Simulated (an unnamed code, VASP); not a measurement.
## Two plane-wave programs on Sn3P2

```
Sn P
1.0
     2.01533    1.16355    8.69624
    -2.01533    1.16355    8.69624
     0.00000   -2.32710    8.69624
Sn P
3 2
Direct
  0.00000 0.00000 0.00000
  0.21276 0.21276 0.21276
  0.78724 0.78724 0.78724
  0.39970 0.39970 0.39970
  0.60030 0.60030 0.60030
```

Alike in both runs: functional PBE; k mesh 12 × 12 × 12; occupations gaussian, width 0.1 eV; no spin polarisation.

The unnamed code relaxed the structure, and its values are those at the end. VASP's run is a single point on that final structure, the one shown.

```csv
,VASP,unnamed code
version,VASP 6.6.1,unnamed code
potentials or method,"VASP PAW PBE potentials, release 64 (Sn_d, P)","scalar-relativistic, plane waves, PAW"
plane-wave cutoff (eV),520,420
valence electrons in the cell,52,52
```

|  | VASP | unnamed code | unnamed code less VASP |
| --- | --- | --- | --- |
| gap on the k mesh at the Fermi level (eV) | none | none | - |
| pressure (GPa) | 0.0 | 0.0 | +0.07 |

A gap of «none» marks a metal or a gap that the smearing closes. The functional is the same, so the differences come from potentials, cutoffs and numerics.

Time and hardware:

|  | unnamed code | VASP |
| --- | --- | --- |
| wall time | 154 s | not given |
| run on | 1 thread | 1 core |
| processor | Intel Xeon Platinum 8259CL (Skylake/Cascade Lake) | Intel Xeon 8259CL |
| launch command | `dft run input.yaml --threads 1 --pin off --max-ram 2560MiB --backend cpu --events-out ev --progress --plain --runs-dir out` | `mpirun -np 1 vasp_std > vasp.out` |

Each time is that of a single run on a host shared with other jobs, which can slow it. The unnamed code's time covers its whole relaxation, of 2 steps. The unnamed code was a development build. These times show the scale of the cost.
